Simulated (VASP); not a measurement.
# AsP (R3m) in VASP: single point with LDA

Aim: the single point of AsP with LDA.

Program: VASP 6.6.1. These are calculated values, not measurements. Logs are shortened: lines on timing, memory, paths and dates and some standing lists are left out, and cuts for length are marked.

## (1) The cell of the first run

The structure is trigonal, space group R3m (No. 160). The conventional cell has a = 3.685 Å, b = 3.685 Å, c = 9.979 Å, α = 90.00°, β = 90.00°, γ = 120.00°. Within 3.2 Å of P (site symmetry 3m) lie 6 As at 2.45 to 3.00 Å. As (site symmetry 3m) has 6 P at 2.45 to 3.00 Å within 3.2 Å.

## (2) Single point, LDA

Contents of INCAR:

```
SYSTEM = AsP
ALGO = Normal
EDIFF = 1E-6
ENCUT = 500
GGA_COMPAT = .FALSE.
ISIF = 2
ISMEAR = 0
LASPH = .TRUE.
LCHARG = .FALSE.
LREAL = .FALSE.
LWAVE = .FALSE.
NBANDS = 12
NELM = 120
PREC = Accurate
SIGMA = 0.15
```

Contents of KPOINTS:

```
k-points
0
G
  15 15 15
  0 0 0
```

Contents of POSCAR:

```
AsP
1.0
    1.8426322155      1.0638442056      3.3262746275
   -1.8426322155      1.0638442056      3.3262746275
    0.0000000000     -2.1276884113      3.3262746275
P As
1 1
Direct
    0.7725230000      0.7725230000      0.7725230000
    0.2274770000      0.2274770000      0.2274770000
```

Potentials or basis: VASP PAW LDA potentials, release 64 (P, As).

Run with:

```bash
cat potpaw_LDA.64/P/POTCAR potpaw_LDA.64/As/POTCAR > POTCAR
mpirun -np 1 vasp_std > vasp.out
```

OUTCAR:

```text
SYSTEM = AsP
   EDIFF = 1E-6
   ENCUT = 500
   ISIF = 2
   ISMEAR = 0
   LASPH = .TRUE.
   LREAL = .FALSE.
   NELM = 120
   PREC = Accurate

 ion  position               nearest neighbor table
   1  0.773  0.773  0.773-   2 2.45   2 2.45   2 2.45
   2  0.227  0.227  0.227-   1 2.45   1 2.45   1 2.45

  LATTYP: Found a trigonal (rhomboedric) cell.
 ALAT       =     3.9485644066
 COS(alpha) =     0.5644591818

  Lattice vectors:

 A1 = (   1.8426322155,   1.0638442056,   3.3262746275)
 A2 = (  -1.8426322155,   1.0638442056,   3.3262746275)
 A3 = (   0.0000000000,  -2.1276884113,   3.3262746275)

Analysis of symmetry for initial positions (statically):
=====================================================================
 Subroutine PRICEL returns:
 Original cell was already a primitive cell.

 Routine SETGRP: Setting up the symmetry group for a
 trigonal (rhombohedral) supercell.

 Subroutine GETGRP returns: Found  6 space group operations
 (whereof  6 operations were pure point group operations)
 out of a pool of 12 trial point group operations.

The static configuration has the point symmetry C_3v.

Analysis of symmetry for dynamics (positions and initial velocities):
=====================================================================
 Subroutine PRICEL returns:
 Original cell was already a primitive cell.

 Routine SETGRP: Setting up the symmetry group for a
 trigonal (rhombohedral) supercell.

 Subroutine GETGRP returns: Found  6 space group operations
 (whereof  6 operations were pure point group operations)
 out of a pool of 12 trial point group operations.

The dynamic configuration has the point symmetry C_3v.

 Subroutine INISYM returns: Found  6 space group operations
 (whereof  6 operations are pure point group operations),
 and found     1 'primitive' translations

----------------------------------------------------------------------------------------

                                     Primitive cell

  volume of cell :      39.1225

  direct lattice vectors                    reciprocal lattice vectors
     1.842632215  1.063844206  3.326274628     0.271350949  0.156664543  0.100212211
    -1.842632215  1.063844206  3.326274628    -0.271350949  0.156664543  0.100212211
     0.000000000 -2.127688411  3.326274628     0.000000000 -0.313329087  0.100212211

  length of vectors
     3.948564407  3.948564407  3.948564407     0.328964441  0.328964441  0.328964441

  position of ions in fractional coordinates (direct lattice)
     0.772523000  0.772523000  0.772523000
     0.227477000  0.227477000  0.227477000
[... 89 lines left out ...]
   NUPDOWN=      -1.0000    fix difference up-down
   EMIN   =  10.00;   EMAX   =-10.00  energy-range for DOS
   EFERMI =   0.00;   METHOD = LEGACY
   ISMEAR =     0;   SIGMA  =   0.15  broadening in eV -4-tet -1-fermi 0-gaus
   EFERMI_NEDOS =   21; number of points for ismear=-14 and -15
   IALGO  =     38    algorithm
   IMIX   =      4    mixing-type and parameters
     AMIX     =   0.40;   BMIX     =  1.00
     AMIX_MAG =   1.60;   BMIX_MAG =  1.00
  volume/ion in A,a.u.               =      19.56       132.01
  Fermi-wavevector in a.u.,A,eV,Ry     =   1.038962  1.963353 14.686688  1.079441
  Thomas-Fermi vector in A             =   2.173470
   LORBIT       =      0    0 simple, 1 ext, 2 COOP (PROOUT), +10 PAW based schemes
   GGA     = CA    functional components
   LHFCALC =     F    Hartree Fock is set to
   AEXX    =    0.0000 exact exchange contribution
   IVDW    =     0    specifies the selected vdW correction
   LEPSILON=     F    determine dielectric tensor
   LRPA    =     F    only Hartree local field effects (RPA)
 non-spin polarized calculation
 Gauss-broadening in eV      SIGMA  =   0.15
  energy-cutoff  :      500.00
  volume of cell :       39.12
 maximum number of plane-waves:      1017
 NGX is ok and might be reduce to    30

 number of electron      10.0000000 magnetization

 number of electron       9.9999999 magnetization

 Free energy of the ion-electron system (eV)
  ---------------------------------------------------
  ext. energy  EPLUGINS =         0.00000000
  ---------------------------------------------------
  free energy    TOTEN  =       -11.30843728 eV

  energy without entropy =      -11.30702218  energy(sigma->0) =      -11.30772973

 E-fermi :   6.4223     XC(G=0): -10.3420

 val. band max:        6.4033412476   @ k =   0.3333   0.1333   0.1333
 cond. band min:       6.4268165124   @ k =   0.4000   0.2667   0.2667
 fundamental gap:      0.0234752648
 Fermi energy:         6.4222579847

 k-point     1 :       0.0000    0.0000    0.0000
  band No.  band energies     occupation
      1      -8.7944      2.00000
      2       1.4719      2.00000
      3       3.9185      2.00000
      4       4.0976      2.00000
      5       4.0976      2.00000
      6       8.0113      0.00000
      7       9.2492      0.00000
      8       9.2492      0.00000
      9      12.7116      0.00000
     10      12.7116      0.00000
     11      13.5038      0.00000
     12      14.4786      0.00000
[... 331 lines left out ...]
 k-point    24 :       0.2000    0.1333    0.0000
  band No.  band energies     occupation
      1      -8.2735      2.00000
      2      -0.2664      2.00000
      3       2.9346      2.00000
      4       3.3786      2.00000
      5       5.4747      2.00000
      6       7.5475      0.00000
      7       8.6238      0.00000
      8       9.8199      0.00000
      9      11.5820      0.00000
     10      13.0965      0.00000
     11      13.9830      0.00000
     12      15.5563      0.00000

 [... further k-points ...]

------------------------ aborting loop because EDIFF is reached ----------------------------------------

  FORCE on cell =-STRESS in cart. coord.  units (eV):
  Direction    XX          YY          ZZ          XY          YZ          ZX
  --------------------------------------------------------------------------------------
  -------------------------------------------------------------------------------------
  Total       -1.2647631     -1.2647631     -1.0318826     -0.0000000      0.0000000      0.0000000
  in kB      -51.7957004    -51.7957004    -42.2585737     -0.0000000      0.0000000      0.0000000
  external PRESSURE =     -48.6166581 kB  Pullay stress =       0.0000000 kB

 VOLUME and BASIS-vectors are now :
 -----------------------------------------------------------------------------
  energy-cutoff  :      500.00
  volume of cell :       39.12
      direct lattice vectors                 reciprocal lattice vectors
     1.842632215  1.063844206  3.326274628     0.271350949  0.156664543  0.100212211
    -1.842632215  1.063844206  3.326274628    -0.271350949  0.156664543  0.100212211
     0.000000000 -2.127688411  3.326274628     0.000000000 -0.313329087  0.100212211

 POSITION                                       TOTAL-FORCE (eV/Angst)
 -----------------------------------------------------------------------------------
      0.00000     -0.00000      7.70887         0.000000     -0.000000      0.069705
      0.00000     -0.00000      2.26995         0.000000      0.000000     -0.069705
 -----------------------------------------------------------------------------------
    total drift:                                0.000000     -0.000000      0.000139

  FREE ENERGIE OF THE ION-ELECTRON SYSTEM (eV)
  ---------------------------------------------------
  free  energy   TOTEN  =       -11.3084372787 eV

  energy  without entropy=      -11.3070221834  energy(sigma->0) =      -11.30772973
```

OSZICAR:

```text
N       E                     dE             d eps       ncg     rms          rms(c)
DAV:   1     0.237927516674E+02    0.23793E+02   -0.42079E+03  8256   0.682E+02
DAV:   2    -0.991323033942E+01   -0.33706E+02   -0.32176E+02 11008   0.110E+02
DAV:   3    -0.113699039724E+02   -0.14567E+01   -0.14500E+01 10620   0.229E+01
DAV:   4    -0.113791754573E+02   -0.92715E-02   -0.92702E-02  9692   0.216E+00
DAV:   5    -0.113792387242E+02   -0.63267E-04   -0.63266E-04 10664   0.183E-01    0.473E+00
DAV:   6    -0.113250406348E+02    0.54198E-01   -0.11564E-01  9560   0.121E+00    0.285E+00
DAV:   7    -0.113095459617E+02    0.15495E-01   -0.20821E-02 10308   0.787E-01    0.700E-01
DAV:   8    -0.113084339809E+02    0.11120E-02   -0.18660E-03  9764   0.216E-01    0.739E-02
DAV:   9    -0.113084355137E+02   -0.15328E-05   -0.17711E-04 10072   0.829E-02    0.448E-02
DAV:  10    -0.113084366812E+02   -0.11675E-05   -0.11936E-05 10120   0.194E-02    0.175E-02
DAV:  11    -0.113084372787E+02   -0.59749E-06   -0.41454E-06  9384   0.842E-03
   1 F= -.11308437E+02 E0= -.11307730E+02  d E =-.141510E-02
```

stdout:

```text
POSCAR found type information on POSCAR P As
 POSCAR found :  2 types and       2 ions
 scaLAPACK will be used
 LDA part: xc-table for (Slater(with rela. corr.)+CA(PZ))
 , standard interpolation
 POSCAR, INCAR and KPOINTS ok, starting setup
 FFT: planning ... GRIDC
 FFT: planning ... GRID_SOFT
 FFT: planning ... GRID
 WAVECAR not read
 entering main loop
```

It took 1.9 min on 1 thread of Intel Xeon (Emerald Rapids), shared host; peak memory 0.27 GiB.

What came out:

```yaml
Free_energy: -11.3084 eV
Pressure: -4.9 GPa
Largest_force: 0.070 eV/Å
Band_gap_on_the_k_mesh: zero (bands 5 and 6 overlap by 0.23 eV)
```

Forces in eV/Å, atoms in the order of the input:
```
P    0.000  0.000  0.070
As   0.000  0.000 -0.070
```

Levels at points of the mesh, in eV from the Fermi level:
| k point | band 2 | band 3 | band 4 | band 5 | band 6 | band 7 | band 8 | band 9 |
| --- | --- | --- | --- | --- | --- | --- | --- | --- |
| (0.00, 0.00, 0.00) | -4.95 | -2.50 | -2.32 | -2.32 | 1.59 | 2.83 | 2.83 | 6.29 |

Caveat: the cell stands under tension; semilocal functionals underestimate gaps, and a narrow one can read as zero.

The gap in the log of VASP goes by the Fermi energy; the results here count the filled bands.